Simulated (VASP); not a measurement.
Wanted: the native input for a VASP 6.6.1 run.

```yaml
Task: single point
Functional: r2SCAN50
Potentials_or_basis: VASP PAW PBE potentials, release 64 (W_sv, S)
Cutoff: 520 eV
k_mesh: 5 × 5 × 5
Occupations: fermi-dirac, width 0.05 eV
Spin: no spin polarisation
Dipole_correction: no
Grid_for_exact_exchange_PRECFOCK: Normal
Further_INCAR_settings: ALGO = Normal; EDIFF = 1e-06; NBANDS = 17
Share_of_exact_exchange: 0.5
```

WS:

```xyz
2
Lattice="3.0079 0.0000 0.0000 0.0000 3.0079 0.0000 0.0000 0.0000 3.0079" Properties=species:S:1:pos:R:3 pbc="T T T"
W     1.5039    1.5039    1.5039
S     0.0000    0.0000    0.0000
```

The input as run:

POSCAR

```
WS
1.0
    3.0078900000      0.0000000000      0.0000000000
    0.0000000000      3.0078900000      0.0000000000
    0.0000000000      0.0000000000      3.0078900000
W S
1 1
Direct
    0.5000000000      0.5000000000      0.5000000000
    0.0000000000      0.0000000000      0.0000000000
```

INCAR.step1

```
SYSTEM = WS
PREC = Accurate
ENCUT = 520
EDIFF = 1E-5
ISMEAR = -1
SIGMA = 0.05
LREAL = .False.
LASPH = .True.
NELM = 80
ALGO = Normal
ISIF = 2
LWAVE = .True.
LCHARG = .False.
GGA = PE
NBANDS = 17
```

INCAR.step2

```
SYSTEM = WS
PREC = Accurate
ENCUT = 520
EDIFF = 1E-6
ISMEAR = -1
SIGMA = 0.05
LREAL = .False.
LASPH = .True.
NELM = 80
ALGO = Normal
ISIF = 2
LWAVE = .False.
LCHARG = .False.
METAGGA = R2SCAN
LHFCALC = .True.
AEXX = 0.5
LMIXTAU = .True.
PRECFOCK = Normal
ISTART = 1
NBANDS = 17
```

KPOINTS

```
regular mesh
0
Gamma
  5 5 5
  0 0 0
```

Potentials or basis: VASP PAW PBE potentials, release 64 (W_sv, S).

Run with:

```sh
$ cat potpaw_PBE.64/W_sv/POTCAR potpaw_PBE.64/S/POTCAR > POTCAR
$ cp INCAR.step1 INCAR
$ mpirun -np 1 vasp_std > vasp.out
$ cp INCAR.step2 INCAR
$ mpirun -np 1 vasp_std > vasp.out
```

It gave:

* Pressure: -17.8 GPa
* Band gap on the k mesh: zero (bands 10 and 11 overlap by 3.98 eV)

Caveat: the k points lie up to 0.42 Å⁻¹ apart, too coarse for converged energies and pressures of a metal; the PAW data sets were made with another functional, which shifts forces and pressure a little; spin-orbit coupling is left out, which moves the levels of the heavy elements.

It took 24 min on 1 thread of Intel(R) Xeon(R) 6975P-C (Granite Rapids), with other jobs on the host, peak memory 0.16 GiB.
